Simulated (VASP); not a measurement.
# In (I4_1/amd) in VASP: notebook

Runs on In. Level: PBE. Tasks: relaxation of shape and atoms at fixed volume.

All numbers are computed with VASP 6.6.1; they aren't measurements. Logs are shortened: lines on timing, memory, paths and dates and some standing lists are left out, and cuts for length are marked.

### Step 1. The cell of the first run

The structure is tetragonal, space group I4_1/amd (No. 141). Conventional cell: a = 5.282 Å, b = 5.282 Å, c = 2.804 Å, α = 90.00°, β = 90.00°, γ = 90.00°. In (site symmetry -4m2) has 10 In at 2.73 to 3.38 Å within 3.6 Å.

### Step 2. Relaxation of shape and atoms at fixed volume, PBE

INCAR reads:

```
ALGO     = Normal         # electronic algorithm
EDIFF    = 1E-7           # SCF threshold, eV
EDIFFG   = -0.005         # ionic threshold
ENCUT    = 600            # plane-wave cutoff, eV
GGA      = PE             # functional
IBRION   = 2              # ionic algorithm
ISIF     = 4              # what is computed and relaxed
ISMEAR   = -1             # smearing method
LASPH    = T              # aspherical terms in the spheres
LCHARG   = F              # write CHGCAR
LREAL    = F              # projectors in reciprocal space
LWAVE    = F              # write WAVECAR
NELM     = 80             # most SCF steps
NSW      = 50             # ionic steps
PREC     = Accurate       # precision mode
SIGMA    = 0.05           # smearing width, eV
```

KPOINTS reads:

```
k-points
0
Gamma
  13 13 13
```

POSCAR reads:

```
In
1.0
   -2.6409734581      2.6409734581      1.4022202215
    2.6409734581     -2.6409734581      1.4022202215
    2.6409734581      2.6409734581     -1.4022202215
In
2
Direct
   -0.3750000000     -0.1250000000     -0.2500000000
    0.3750000000      0.1250000000      0.2500000000
```

Potentials or basis: VASP PAW PBE potentials, release 64 (In_d).

Launch:

```
$ cat potpaw_PBE.64/In_d/POTCAR > POTCAR
$ mpirun -np 1 vasp_std > vasp.out
```

OUTCAR:

```text
EDIFF = 1E-7
   EDIFFG = -0.005
   ENCUT = 600
   GGA = PE
   IBRION = 2
   ISIF = 4
   ISMEAR = -1
   LASPH = T
   LREAL = F
   NELM = 80
   NSW = 50
   PREC = Accurate

 ion  position               nearest neighbor table
   1  0.625  0.875  0.750-   2 2.73   2 2.73   2 2.73   2 2.73   2 3.38   2 3.38   2 3.38   2 3.38

   2  0.375  0.125  0.250-   1 2.73   1 2.73   1 2.73   1 2.73   1 3.38   1 3.38   1 3.38   1 3.38

  LATTYP: Found a body centered tetragonal cell.
 ALAT       =     5.2819469162
 C/A-ratio  =     0.5309482446

  Lattice vectors:

 A1 = (  -2.6409734581,   2.6409734581,   1.4022202215)
 A2 = (   2.6409734581,  -2.6409734581,   1.4022202215)
 A3 = (   2.6409734581,   2.6409734581,  -1.4022202215)

Analysis of symmetry for initial positions (statically):
=====================================================================
 Subroutine PRICEL returns:
 Original cell was already a primitive cell.

 Routine SETGRP: Setting up the symmetry group for a
 body centered tetragonal supercell.

 Subroutine GETGRP returns: Found 16 space group operations
 (whereof  4 operations were pure point group operations)
 out of a pool of 16 trial point group operations.

The static configuration has the point symmetry C_2h.
 The point group associated with its full space group is D_4h.

Analysis of symmetry for dynamics (positions and initial velocities):
=====================================================================
 Subroutine PRICEL returns:
 Original cell was already a primitive cell.

 Routine SETGRP: Setting up the symmetry group for a
 body centered tetragonal supercell.

 Subroutine GETGRP returns: Found 16 space group operations
 (whereof  4 operations were pure point group operations)
 out of a pool of 16 trial point group operations.

The dynamic configuration has the point symmetry C_2h.
 The point group associated with its full space group is D_4h.

 Subroutine INISYM returns: Found 16 space group operations
 (whereof  4 operations are pure point group operations),
 and found     1 'primitive' translations

----------------------------------------------------------------------------------------

                                     Primitive cell

  volume of cell :      39.1205

  direct lattice vectors                    reciprocal lattice vectors
    -2.640973458  2.640973458  1.402220221     0.000000000  0.189324129  0.356577371
     2.640973458 -2.640973458  1.402220221     0.189324129  0.000000000  0.356577371
     2.640973458  2.640973458 -1.402220221     0.189324129  0.189324129  0.000000000

  length of vectors
     3.989448980  3.989448980  3.989448980     0.403721497  0.403721497  0.267744751

  position of ions in fractional coordinates (direct lattice)
     0.625000000  0.875000000  0.750000000
     0.375000000  0.125000000  0.250000000

  ion indices of the primitive-cell ions
   primitive index   ion index
                 1           1
                 2           2

----------------------------------------------------------------------------------------

 KPOINTS: k-points

Automatic generation of k-mesh.
 Grid dimensions read from file:
 generate k-points for:   13   13   13

 Generating k-lattice:

  Cartesian coordinates                     Fractional coordinates (reciprocal lattice)
     0.000000000  0.014563395  0.027429029     0.076923077  0.000000000  0.000000000
     0.014563395  0.000000000  0.027429029     0.000000000  0.076923077  0.000000000
     0.014563395  0.014563395  0.000000000     0.000000000  0.000000000  0.076923077

  Length of vectors
     0.031055500  0.031055500  0.020595750

  Shift w.r.t. Gamma in fractional coordinates (k-lattice)
     0.000000000  0.000000000  0.000000000

 Subroutine IBZKPT returns following result:
 ===========================================

 Found    196 irreducible k-points:

 Following reciprocal coordinates:
            Coordinates               Weight
  0.000000  0.000000  0.000000      1.000000
  0.076923  0.000000  0.000000      8.000000
  0.153846  0.000000 -0.000000      8.000000
  0.230769  0.000000  0.000000      8.000000
  0.307692  0.000000 -0.000000      8.000000
  0.384615  0.000000  0.000000      8.000000
[... 16 lines left out ...]
  0.384615  0.153846  0.000000     16.000000
  0.461538  0.153846  0.000000     16.000000
 [... further k-points ...]
   k-points           NKPTS =    196   k-points in BZ     NKDIM =    196   number of bands    NBANDS=     17
   number of dos      NEDOS =    301   number of ions     NIONS =      2
   total plane-waves  NPLWV =  32768
   dimension x,y,z NGX =    32 NGY =   32 NGZ =   32
   dimension x,y,z NGXF=    64 NGYF=   64 NGZF=   64
   ions per type =               2
   NGX,Y,Z   is equivalent  to a cutoff of  13.33, 13.33, 13.33 a.u.
   NGXF,Y,Z  is equivalent  to a cutoff of  26.67, 26.67, 26.67 a.u.
 SYSTEM =  unknown system
   PREC   = accura    normal or accurate (medium, high low for compatibility)
   ISTART =      0    job   : 0-new  1-cont  2-samecut
   ICHARG =      2    charge: 1-file 2-atom 10-const
   ISPIN  =      1    spin polarized calculation?
   LNONCOLLINEAR =      F non collinear calculations
   LSORBIT =      F    spin-orbit coupling
   LASPH  =      T    aspherical Exc in radial PAW
   ENCUT  =  600.0 eV  44.10 Ry    6.64 a.u.   7.97  7.97  7.97*2*pi/ulx,y,z
   NELM   =     80;   NELMIN=  2; NELMDL= -5     # of ELM steps
   EDIFF  = 0.1E-06   stopping-criterion for ELM
   LREAL  =      F    real-space projection
   EDIFFG = -.5E-02   stopping-criterion for IOM
   NSW    =     50    number of steps for IOM
   IBRION =      2    ionic relax: 0-MD 1-quasi-New 2-CG
   NFREE  =      1    steps in history (QN), initial steepest desc. (CG)
   ISIF   =      4    stress and relaxation
   ISYM   =      2    0-nonsym 1-usesym 2-fastsym
   POTIM  = 0.5000    time-step for ionic-motion
   TEBEG  =    0.0;   TEEND  =   0.0 temperature during run
   PSTRESS=    0.0 pullay stress
   NELECT =      26.0000    total number of electrons
   NUPDOWN=      -1.0000    fix difference up-down
   EMIN   =  10.00;   EMAX   =-10.00  energy-range for DOS
   EFERMI =   0.00;   METHOD = LEGACY
   ISMEAR =    -1;   SIGMA  =   0.05  broadening in eV -4-tet -1-fermi 0-gaus
   EFERMI_NEDOS =   21; number of points for ismear=-14 and -15
   IALGO  =     38    algorithm
   IMIX   =      4    mixing-type and parameters
     AMIX     =   0.40;   BMIX     =  1.00
     AMIX_MAG =   1.60;   BMIX_MAG =  1.00
  volume/ion in A,a.u.               =      19.56       132.00
  Fermi-wavevector in a.u.,A,eV,Ry     =   1.428668  2.699790 27.770729  2.041091
  Thomas-Fermi vector in A             =   2.548705
   LORBIT       =      0    0 simple, 1 ext, 2 COOP (PROOUT), +10 PAW based schemes
   GGA     = PE    functional components
   LHFCALC =     F    Hartree Fock is set to
   AEXX    =    0.0000 exact exchange contribution
   IVDW    =     0    specifies the selected vdW correction
   LEPSILON=     F    determine dielectric tensor
   LRPA    =     F    only Hartree local field effects (RPA)
 conjugate gradient relaxation of ions
 non-spin polarized calculation
  energy-cutoff  :      600.00
  volume of cell :       39.12
 maximum number of plane-waves:      1326
   NGX = 15   NGY = 15   NGZ = 15

--------------------------------------- Ionic step        1  -------------------------------------------

 number of electron      26.0000004 magnetization

 Free energy of the ion-electron system (eV)
  ---------------------------------------------------
  ext. energy  EPLUGINS =         0.00000000
  ---------------------------------------------------
  free energy    TOTEN  =        -3.66493957 eV

  energy without entropy =       -3.65933199  energy(sigma->0) =       -3.66213578

------------------------ aborting loop because EDIFF is reached ----------------------------------------

  FORCE on cell =-STRESS in cart. coord.  units (eV):
  Direction    XX          YY          ZZ          XY          YZ          ZX
  --------------------------------------------------------------------------------------
  -------------------------------------------------------------------------------------
  Total        8.5382019      8.5382019      8.2862383      0.0000000      0.0000000     -0.0000000
  in kB      349.6815469    349.6815469    339.3623903      0.0000000      0.0000000     -0.0000000
  external PRESSURE =     346.2418281 kB  Pullay stress =       0.0000000 kB

 VOLUME and BASIS-vectors are now :
 -----------------------------------------------------------------------------
  energy-cutoff  :      600.00
  volume of cell :       39.12
      direct lattice vectors                 reciprocal lattice vectors
    -2.640973458  2.640973458  1.402220221     0.000000000  0.189324129  0.356577371
     2.640973458 -2.640973458  1.402220221     0.189324129  0.000000000  0.356577371
     2.640973458  2.640973458 -1.402220221     0.189324129  0.189324129  0.000000000
[... 37 lines left out ...]
 POSITION                                       TOTAL-FORCE (eV/Angst)
 -----------------------------------------------------------------------------------
      2.64633      1.32317      1.04741         0.000000      0.000000      0.000000
      0.00000      1.32317      0.34914        -0.000000     -0.000000     -0.000000
 -----------------------------------------------------------------------------------
    total drift:                                0.000000     -0.000000      0.000000

  FREE ENERGIE OF THE ION-ELECTRON SYSTEM (eV)
  ---------------------------------------------------
  free  energy   TOTEN  =        -3.6651759132 eV

  energy  without entropy=       -3.6598141933  energy(sigma->0) =       -3.66249505

--------------------------------------- Ionic step        3  -------------------------------------------

 number of electron      26.0000005 magnetization

 Free energy of the ion-electron system (eV)
  ---------------------------------------------------
  ext. energy  EPLUGINS =         0.00000000
  ---------------------------------------------------
  free energy    TOTEN  =        -3.66527326 eV

  energy without entropy =       -3.65985539  energy(sigma->0) =       -3.66256433

 E-fermi :  11.2574     XC(G=0): -11.6721

 val. band max:       11.2487676775   @ k =  -0.2308  -0.2308   0.2308
 cond. band min:      11.2575608474   @ k =  -0.3077  -0.3077   0.1538
 fundamental gap:      0.0087931699
 Fermi energy:        11.2573544038

 k-point     1 :       0.0000    0.0000    0.0000
  band No.  band energies     occupation
      1      -4.6470      2.00000
      2      -4.4143      2.00000
      3      -4.3919      2.00000
      4      -4.3337      2.00000
      5      -3.4816      2.00000
      6      -3.4816      2.00000
[... 9 lines left out ...]
     16      21.1463      0.00000
     17      21.1463      0.00000
[... 441 lines left out ...]
 k-point    24 :       0.4615    0.1538    0.0000
  band No.  band energies     occupation
      1      -4.4089      2.00000
      2      -4.2047      2.00000
      3      -4.1658      2.00000
      4      -3.9809      2.00000
      5      -3.8149      2.00000
      6      -3.7411      2.00000
[... 9 lines left out ...]
     16      16.1787      0.00000
     17      17.9890      0.00000

 [... further k-points ...]

------------------------ aborting loop because EDIFF is reached ----------------------------------------

  FORCE on cell =-STRESS in cart. coord.  units (eV):
  Direction    XX          YY          ZZ          XY          YZ          ZX
  --------------------------------------------------------------------------------------
  -------------------------------------------------------------------------------------
  Total        8.4543451      8.4543451      8.4536410     -0.0000000      0.0000000      0.0000000
  in kB      346.2471931    346.2471931    346.2183584     -0.0000000      0.0000000      0.0000000
  external PRESSURE =     346.2375815 kB  Pullay stress =       0.0000000 kB

 VOLUME and BASIS-vectors are now :
 -----------------------------------------------------------------------------
  energy-cutoff  :      600.00
  volume of cell :       39.12
      direct lattice vectors                 reciprocal lattice vectors
    -2.644459898  2.644459898  1.398525302     0.000000000  0.189074525  0.357519452
     2.644459898 -2.644459898  1.398525302     0.189074525  0.000000000  0.357519452
     2.644459898  2.644459898 -1.398525302     0.189074525  0.189074525  0.000000000

 POSITION                                       TOTAL-FORCE (eV/Angst)
 -----------------------------------------------------------------------------------
      2.64446      1.32223      1.04889        -0.000000     -0.000000     -0.000000
      0.00000      1.32223      0.34963         0.000000      0.000000      0.000000
 -----------------------------------------------------------------------------------
    total drift:                                0.000000     -0.000000      0.000000

  FREE ENERGIE OF THE ION-ELECTRON SYSTEM (eV)
  ---------------------------------------------------
  free  energy   TOTEN  =        -3.6652732603 eV

  energy  without entropy=       -3.6598553909  energy(sigma->0) =       -3.66256433

 reached required accuracy - stopping structural energy minimisation
```

Run time: 1.9 min. Hardware: 1 thread of Intel Xeon 6975P-C (Granite Rapids), shared host; peak memory 0.28 GiB.

What came out:

```
Free energy               : -3.6653 eV
Energy gained by relaxing : 0.2 meV/atom
Ionic steps               : 3
Pressure after relaxing   : 34.6 GPa
Band gap on the k mesh    : zero (bands 13 and 14 overlap by 8.05 eV)
```

The path:
| step | energy change (eV) | largest force (eV/Å) | pressure (GPa) | volume (Å³) |
| --- | --- | --- | --- | --- |
| 1 | 0.0000 | 0.0000 | 34.62 | 39.12 |
| 2 | -0.0002 | 0.0000 | 34.63 | 39.12 |
| 3 | -0.0003 | 0.0000 | 34.62 | 39.12 |

Final structure:
```
In
1.0
    -2.64446    2.64446    1.39853
     2.64446   -2.64446    1.39853
     2.64446    2.64446   -1.39853
In
2
Direct
  0.62500 0.87500 0.75000
  0.37500 0.12500 0.25000
```

Caveat: spin-orbit coupling is left out, which moves the levels of the heavy elements.

### Step 3. Relaxation of shape and atoms at fixed volume, PBE

This run uses another cell than the first one, of 22.44 Å³/atom.

INCAR reads:

```
SYSTEM = In
  PREC = Accurate
  ENCUT = 600
  EDIFF = 1E-7
  ISMEAR = -1
  SIGMA = 0.05
  LREAL = .FALSE.
  LASPH = .TRUE.
  NELM = 60
  ALGO = Normal
  ISIF = 4
  LWAVE = .FALSE.
  LCHARG = .FALSE.
  GGA = PE
  IBRION = 2
  NSW = 50
  EDIFFG = -0.005
```

KPOINTS reads:

```
Automatic mesh
0
G
  13 13 13
  0 0 0
```

POSCAR reads:

```
In
1.0
   -2.7645594476      2.7645594476      1.4678379857
    2.7645594476     -2.7645594476      1.4678379857
    2.7645594476      2.7645594476     -1.4678379857
In
2
Direct
   -0.3750000000     -0.1250000000     -0.2500000000
    0.3750000000      0.1250000000      0.2500000000
```

Potentials or basis: VASP PAW PBE potentials, release 64 (In_d).

Launch:

```
$ cat potpaw_PBE.64/In_d/POTCAR > POTCAR
$ mpirun -np 1 vasp_std > vasp.out
```

It took 2.1 min on 1 thread of Intel Xeon 6975P-C (Granite Rapids), shared host; peak memory 0.31 GiB.

Results (log left out):

| Quantity | Value |
| --- | --- |
| Free energy | -4.5245 eV |
| Energy gained by relaxing | 0.2 meV/atom |
| Ionic steps | 2 |
| Pressure after relaxing | 15.4 GPa |
| Band gap on the k mesh | zero (bands 13 and 14 overlap by 6.91 eV) |

The path:
| step | energy change (eV) | largest force (eV/Å) | pressure (GPa) | volume (Å³) |
| --- | --- | --- | --- | --- |
| 1 | 0.0000 | 0.0000 | 15.41 | 44.87 |
| 2 | -0.0003 | 0.0000 | 15.42 | 44.87 |

Final structure:
```
In
1.0
    -2.76901    2.76901    1.46312
     2.76901   -2.76901    1.46312
     2.76901    2.76901   -1.46312
In
2
Direct
  0.62500 0.87500 0.75000
  0.37500 0.12500 0.25000
```

Levels at points of the mesh, in eV from the Fermi level:
| k point | band 10 | band 11 | band 12 | band 13 | band 14 | band 15 | band 16 | band 17 |
| --- | --- | --- | --- | --- | --- | --- | --- | --- |
| (0.00, 0.00, 0.00) | -14.09 | -10.66 | -0.71 | -0.71 | -0.09 | 4.16 | 9.12 | 9.12 |

Caveat: spin-orbit coupling is left out, which moves the levels of the heavy elements.
